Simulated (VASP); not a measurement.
Set up this calculation in VASP 6.6.1, as the native input.

- Task: single point
- Functional: PBEsol
- Potentials or basis: VASP PAW PBE potentials, release 64 (O, Se, K_sv)
- Cutoff: 600 eV
- k mesh: 4 × 4 × 4, shifted
- Occupations: gaussian, width 0.2133 eV
- Spin: no spin polarisation
- Dipole correction: no
- Further INCAR settings: ALGO = Normal; EDIFF = 1e-06; NBANDS = 28

The structure of K3SeO lies in POSCAR:

```
K3SeO
1.0
    5.0168520000     -0.0306170000     -0.0007080000
   -0.0306170000      4.9725290000      0.0132740000
   -0.0007080000      0.0132740000      4.9973390000
O Se K
1 1 3
Direct
    0.9914540000      0.9710710000      0.9847880000
    0.5112640000      0.5378580000      0.4880630000
    0.4845810000      0.9895460000      0.0326290000
    0.0051940000      0.5390350000      0.9864510000
    0.9671140000      0.9911970000      0.4903180000
```

These files were run (other wordings do the same):

INCAR

```
PREC = Accurate
ENCUT = 600
EDIFF = 1E-6
ISMEAR = 0
SIGMA = 0.2133
LREAL = False
LASPH = True
NELM = 120
ALGO = Normal
ISIF = 2
LWAVE = False
LCHARG = False
GGA = PS
NBANDS = 28
GGA_COMPAT = False
```

KPOINTS

```
Automatic mesh
0
Gamma
  4 4 4
  0 0.5 0.5
```

Potentials or basis: VASP PAW PBE potentials, release 64 (O, Se, K_sv).

Command:

```bash
$ cat potpaw_PBE.64/O/POTCAR potpaw_PBE.64/Se/POTCAR potpaw_PBE.64/K_sv/POTCAR > POTCAR
$ mpirun -np 1 vasp_std > vasp.out
```

Results of the run:

* Pressure: 4.0 GPa
* Largest force: 2.410 eV/Å
* Band gap on the k mesh: zero (an odd number of electrons rules out a gap without spin polarisation)

Caveat: the cell stands under pressure; the PAW data sets were made with another functional, which shifts forces and pressure a little.

Run time: 3.3 min on 1 thread of Intel Xeon 8481C, on a shared host, peak memory 0.31 GiB.
